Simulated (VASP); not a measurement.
# MnS (Fm-3m) in VASP: a series of runs, part 2 of 2

VASP 6.6.1.

### Step 5. Single point, r2SCAN

This run uses another cell than the first one, of 17.78 Å³/atom.

File POSCAR:

```
MnS
1.0
    0.0000000000      2.6100487641      2.6100487641
    2.6100487641      0.0000000000      2.6100487641
    2.6100487641      2.6100487641      0.0000000000
Mn S
1 1
Direct
    0.0000000000      0.0000000000      0.0000000000
    0.5000000000      0.5000000000      0.5000000000
```

File INCAR.step1:

```
ALGO = Normal ; EDIFF = 1E-4
ENCUT = 520 ; GGA = PE
ISMEAR = 0 ; LASPH = True
LCHARG = False ; LREAL = False
LWAVE = True ; NBANDS = 16
NELM = 60 ; PREC = Accurate
SIGMA = 0.05
```

File INCAR.step2:

```
ALGO = Normal ; EDIFF = 1E-6
ENCUT = 520 ; ISIF = 2
ISMEAR = 0 ; ISTART = 1
LASPH = True ; LCHARG = False
LMIXTAU = True ; LREAL = False
LWAVE = False ; METAGGA = R2SCAN
NBANDS = 16 ; NELM = 60
PREC = Accurate ; SIGMA = 0.05
```

File KPOINTS:

```
k-points
0
Gamma
  12 12 12
```

Potentials or basis: VASP PAW PBE potentials, release 64 (Mn_pv, S).

The run is started by

```sh
$ cat potpaw_PBE.64/Mn_pv/POTCAR potpaw_PBE.64/S/POTCAR > POTCAR
$ cp INCAR.step1 INCAR
$ mpirun -np 1 vasp_std > vasp.out
$ cp INCAR.step2 INCAR
$ mpirun -np 1 vasp_std > vasp.out
```

OUTCAR:

```text
EDIFF = 1E-6
   ENCUT = 520
   ISIF = 2
   ISMEAR = 0
   ISTART = 1
   LASPH = True
   LREAL = False
   METAGGA = R2SCAN
   NELM = 60
   PREC = Accurate

 ion  position               nearest neighbor table
   1  0.000  0.000  0.000-   2 2.61   2 2.61   2 2.61   2 2.61   2 2.61   2 2.61
   2  0.500  0.500  0.500-   1 2.61   1 2.61   1 2.61   1 2.61   1 2.61   1 2.61

  LATTYP: Found a face centered cubic cell.
 ALAT       =     5.2200975282

  Lattice vectors:

 A1 = (   0.0000000000,   2.6100487641,   2.6100487641)
 A2 = (   2.6100487641,   0.0000000000,   2.6100487641)
 A3 = (   2.6100487641,   2.6100487641,   0.0000000000)

Analysis of symmetry for initial positions (statically):
=====================================================================
 Subroutine PRICEL returns:
 Original cell was already a primitive cell.

 Routine SETGRP: Setting up the symmetry group for a
 face centered cubic supercell.

 Subroutine GETGRP returns: Found 48 space group operations
 (whereof 48 operations were pure point group operations)
 out of a pool of 48 trial point group operations.

The static configuration has the point symmetry O_h .

Analysis of symmetry for dynamics (positions and initial velocities):
=====================================================================
 Subroutine PRICEL returns:
 Original cell was already a primitive cell.

 Routine SETGRP: Setting up the symmetry group for a
 face centered cubic supercell.

 Subroutine GETGRP returns: Found 48 space group operations
 (whereof 48 operations were pure point group operations)
 out of a pool of 48 trial point group operations.

The dynamic configuration has the point symmetry O_h .

 Subroutine INISYM returns: Found 48 space group operations
 (whereof 48 operations are pure point group operations),
 and found     1 'primitive' translations

----------------------------------------------------------------------------------------

                                     Primitive cell

  volume of cell :      35.5612

  direct lattice vectors                    reciprocal lattice vectors
     0.000000000  2.610048764  2.610048764    -0.191567302  0.191567302  0.191567302
     2.610048764  0.000000000  2.610048764     0.191567302 -0.191567302  0.191567302
     2.610048764  2.610048764  0.000000000     0.191567302  0.191567302 -0.191567302

  length of vectors
     3.691166361  3.691166361  3.691166361     0.331804300  0.331804300  0.331804300

  position of ions in fractional coordinates (direct lattice)
     0.000000000  0.000000000  0.000000000
     0.500000000  0.500000000  0.500000000

  ion indices of the primitive-cell ions
   primitive index   ion index
                 1           1
                 2           2

----------------------------------------------------------------------------------------

 KPOINTS: k-points

Automatic generation of k-mesh.
 Grid dimensions read from file:
 generate k-points for:   12   12   12

 Generating k-lattice:

  Cartesian coordinates                     Fractional coordinates (reciprocal lattice)
    -0.015963942  0.015963942  0.015963942     0.083333333  0.000000000  0.000000000
     0.015963942 -0.015963942  0.015963942     0.000000000  0.083333333  0.000000000
     0.015963942  0.015963942 -0.015963942     0.000000000  0.000000000  0.083333333

  Length of vectors
     0.027650358  0.027650358  0.027650358

  Shift w.r.t. Gamma in fractional coordinates (k-lattice)
     0.000000000  0.000000000  0.000000000

 Subroutine IBZKPT returns following result:
 ===========================================

 Found     72 irreducible k-points:

 Following reciprocal coordinates:
            Coordinates               Weight
  0.000000  0.000000  0.000000      1.000000
  0.083333  0.000000  0.000000      8.000000
  0.166667  0.000000  0.000000      8.000000
  0.250000  0.000000  0.000000      8.000000
  0.333333  0.000000  0.000000      8.000000
  0.416667  0.000000  0.000000      8.000000
[... 16 lines left out ...]
  0.500000  0.166667  0.000000     24.000000
 -0.416667  0.166667  0.000000     24.000000
 [... further k-points ...]
   k-points           NKPTS =     72   k-points in BZ     NKDIM =     72   number of bands    NBANDS=     16
   number of dos      NEDOS =    301   number of ions     NIONS =      2
   total plane-waves  NPLWV =  21952
   dimension x,y,z NGX =    28 NGY =   28 NGZ =   28
   dimension x,y,z NGXF=    56 NGYF=   56 NGZF=   56
   ions per type =               1   1
   NGX,Y,Z   is equivalent  to a cutoff of  12.61, 12.61, 12.61 a.u.
   NGXF,Y,Z  is equivalent  to a cutoff of  25.22, 25.22, 25.22 a.u.
 SYSTEM =  unknown system
   PREC   = accura    normal or accurate (medium, high low for compatibility)
   ISTART =      1    job   : 0-new  1-cont  2-samecut
   ICHARG =      0    charge: 1-file 2-atom 10-const
   ISPIN  =      1    spin polarized calculation?
   LNONCOLLINEAR =      F non collinear calculations
   LSORBIT =      F    spin-orbit coupling
   LASPH  =      T    aspherical Exc in radial PAW
   ENCUT  =  520.0 eV  38.22 Ry    6.18 a.u.   6.86  6.86  6.86*2*pi/ulx,y,z
   NELM   =     60;   NELMIN=  2; NELMDL=  0     # of ELM steps
   EDIFF  = 0.1E-05   stopping-criterion for ELM
   LREAL  =      F    real-space projection
   EDIFFG = 0.1E-04   stopping-criterion for IOM
   NSW    =      0    number of steps for IOM
   IBRION =     -1    ionic relax: 0-MD 1-quasi-New 2-CG
   NFREE  =      0    steps in history (QN), initial steepest desc. (CG)
   ISIF   =      2    stress and relaxation
   ISYM   =      2    0-nonsym 1-usesym 2-fastsym
   POTIM  = 0.5000    time-step for ionic-motion
   TEBEG  =    0.0;   TEEND  =   0.0 temperature during run
   PSTRESS=    0.0 pullay stress
   NELECT =      19.0000    total number of electrons
   NUPDOWN=      -1.0000    fix difference up-down
   EMIN   =  10.00;   EMAX   =-10.00  energy-range for DOS
   EFERMI =   0.00;   METHOD = LEGACY
   ISMEAR =     0;   SIGMA  =   0.05  broadening in eV -4-tet -1-fermi 0-gaus
   EFERMI_NEDOS =   21; number of points for ismear=-14 and -15
   IALGO  =     38    algorithm
   IMIX   =      4    mixing-type and parameters
     AMIX     =   0.40;   BMIX     =  1.00
     AMIX_MAG =   1.60;   BMIX_MAG =  1.00
  volume/ion in A,a.u.               =      17.78       119.99
  Fermi-wavevector in a.u.,A,eV,Ry     =   1.328416  2.510342 24.010050  1.764689
  Thomas-Fermi vector in A             =   2.457655
   LORBIT       =      0    0 simple, 1 ext, 2 COOP (PROOUT), +10 PAW based schemes
   METAGGA = R2SCAN    functional components
   LHFCALC =     F    Hartree Fock is set to
   AEXX    =    0.0000 exact exchange contribution
   IVDW    =     0    specifies the selected vdW correction
   LEPSILON=     F    determine dielectric tensor
   LRPA    =     F    only Hartree local field effects (RPA)
 non-spin polarized calculation
 Gauss-broadening in eV      SIGMA  =   0.05
  energy-cutoff  :      520.00
  volume of cell :       35.56
 maximum number of plane-waves:       982
   NGX = 13   NGY = 13   NGZ = 13

 number of electron      18.9999982 magnetization

 Free energy of the ion-electron system (eV)
  ---------------------------------------------------
  ext. energy  EPLUGINS =         0.00000000
  ---------------------------------------------------
  free energy    TOTEN  =       -21.33701970 eV

  energy without entropy =      -21.31669738  energy(sigma->0) =      -21.32685854

 E-fermi :   5.7293     XC(G=0): -11.2522

 val. band max:        5.7284467948   @ k =  -0.4167   0.4167   0.1667
 cond. band min:       5.7313094445   @ k =  -0.4167   0.3333   0.0833
 fundamental gap:      0.0028626497
 Fermi energy:         5.7292782749

 k-point     1 :       0.0000    0.0000    0.0000
  band No.  band energies     occupation
      1     -43.5352      2.00000
      2     -43.5351      2.00000
      3     -43.5345      2.00000
      4      -8.9517      2.00000
      5       4.1471      2.00000
      6       4.1471      2.00000
[... 8 lines left out ...]
     15      15.7700      0.00000
     16      15.7700      0.00000
[... 419 lines left out ...]
 k-point    24 :      -0.4167    0.1667    0.0000
  band No.  band energies     occupation
      1     -43.5433      2.00000
      2     -43.5375      2.00000
      3     -43.5368      2.00000
      4      -7.6435      2.00000
      5      -0.2216      2.00000
      6       1.8477      2.00000
[... 8 lines left out ...]
     15      13.5778      0.00000
     16      15.5214      0.00000

 [... further k-points ...]

------------------------ aborting loop because EDIFF is reached ----------------------------------------

  FORCE on cell =-STRESS in cart. coord.  units (eV):
  Direction    XX          YY          ZZ          XY          YZ          ZX
  --------------------------------------------------------------------------------------
  -------------------------------------------------------------------------------------
  Total       -4.8283586     -4.8283586     -4.8283586      0.0000000      0.0000000     -0.0000000
  in kB     -217.5375517   -217.5375517   -217.5375517      0.0000000      0.0000000     -0.0000000
  external PRESSURE =    -217.5375517 kB  Pullay stress =       0.0000000 kB

 VOLUME and BASIS-vectors are now :
 -----------------------------------------------------------------------------
  energy-cutoff  :      520.00
  volume of cell :       35.56
      direct lattice vectors                 reciprocal lattice vectors
     0.000000000  2.610048764  2.610048764    -0.191567302  0.191567302  0.191567302
     2.610048764  0.000000000  2.610048764     0.191567302 -0.191567302  0.191567302
     2.610048764  2.610048764  0.000000000     0.191567302  0.191567302 -0.191567302

 POSITION                                       TOTAL-FORCE (eV/Angst)
 -----------------------------------------------------------------------------------
      0.00000      0.00000      0.00000         0.000000     -0.000000     -0.000000
      2.61005      2.61005      2.61005        -0.000000      0.000000      0.000000
 -----------------------------------------------------------------------------------
    total drift:                               -0.000000      0.000000      0.000000

  FREE ENERGIE OF THE ION-ELECTRON SYSTEM (eV)
  ---------------------------------------------------
  free  energy   TOTEN  =       -21.3370196958 eV

  energy  without entropy=      -21.3166973840  energy(sigma->0) =      -21.32685854
```

OUTCAR.step1:

```text
EDIFF = 1E-4
   ENCUT = 520
   GGA = PE
   ISMEAR = 0
   LASPH = True
[... 676 lines left out ...]
 -----------------------------------------------------------------------------------
      0.00000      0.00000      0.00000         0.000000      0.000000      0.000000
      2.61005      2.61005      2.61005         0.000000     -0.000000     -0.000000
 -----------------------------------------------------------------------------------
    total drift:                               -0.000000      0.000000      0.000000

  FREE ENERGIE OF THE ION-ELECTRON SYSTEM (eV)
  ---------------------------------------------------
  free  energy   TOTEN  =       -11.8593973081 eV

  energy  without entropy=      -11.8409407413  energy(sigma->0) =      -11.85016902
```

Run time: 2.9 min. Hardware: 1 thread of Intel Xeon Platinum 8259CL at 2.50GHz (Skylake/Cascade Lake), shared host; peak memory 0.19 GiB.

Results:

* Free energy: -21.3370 eV
* Pressure: -21.8 GPa
* Band gap on the k mesh: zero (an odd number of electrons rules out a gap without spin polarisation)

Caveat: the cell stands under tension; the PAW data sets were made with another functional, which shifts forces and pressure a little; the run has no spin polarisation; semilocal functionals often make such compounds metallic where correlation or magnetic order opens a gap, which also shifts bond lengths. Spin polarisation is off, so any magnetic state and its effect on volume and gap are missing.

### Step 6. Overview

| level | spin | cell | k mesh | gap on the mesh (eV) | pressure (GPa) | moment (μB) |
| --- | --- | --- | --- | --- | --- | --- |
| PBE | collinear, ferromagnetic start | a = 3.596 Å, angles 60.0°, 2 atoms | 6 × 6 × 6 | none | 0.0 | 4.45 |
| PBE | collinear, ferromagnetic start | a = 3.621 Å, angles 60.0°, 2 atoms | 6 × 6 × 6 | none | -0.9 | 4.53 |
| PBE | collinear, ferromagnetic start | a = 3.654 Å, angles 60.0°, 2 atoms | 6 × 6 × 6 | none | -2.0 | 4.64 |
| r2SCAN | off | a = 3.691 Å, angles 60.0°, 2 atoms | 12 × 12 × 12 | none | -21.8 | - |

Alike in all rows: task single point; potentials or basis VASP PAW PBE potentials, release 64 (Mn_pv, S); cutoff (eV) 520; smearing gaussian 0.05 eV.

Caveats: semilocal functionals often make such compounds metallic where correlation or magnetic order opens a gap, which also shifts bond lengths; a cell with one magnetic atom can't hold antiferromagnetic order, which such compounds often take (at least some runs); the cell stands under tension (at least some runs); the PAW data sets were made with another functional, which shifts forces and pressure a little (at least some runs).

Absolute energies hang on the potentials; compare differences alone.
